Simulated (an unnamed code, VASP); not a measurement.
# Two plane-wave programs on S

```
S
1.0
     3.72609    0.00000    0.00000
    -1.86305    3.22689    0.00000
     0.00000    0.00000    4.69855
S
3
Direct
  0.24757 0.00000 0.33333
  0.00000 0.24757 0.66667
  0.75243 0.75243 0.00000
```

Alike in both runs: task relaxation of cell and atoms; functional PBE; dispersion D3(BJ); k mesh 6 × 6 × 4; occupations gaussian, width 0.1 eV; no spin polarisation.

|  | VASP | unnamed code |
| --- | --- | --- |
| version | VASP 6.6.1 | unnamed code |
| potentials or method | VASP PAW PBE potentials, release 64 (S), cutoff 600 eV | scalar-relativistic, plane waves, PAW |
| valence electrons in the cell | 18 | 18 |

|  | VASP | unnamed code | unnamed code less VASP |
| --- | --- | --- | --- |
| gap on the k mesh at the Fermi level, each at its own relaxed structure (eV) | 1.74 | 1.60 | -0.135 |
| relaxed volume (Å³/atom) | 23.03 | 22.66 | -0.366 |
| relaxed cell length with the largest relative difference (Å) | 4.252 | 4.208 | -0.0438 |

Noted on VASP's run: the volume moved by over 15 %.

Wall times: PBE+D3(BJ) cell relaxation in the unnamed code, 12 s on one thread of AMD EPYC 7R43 (Zen 3). The hosts were shared, and the unnamed code was a development build.
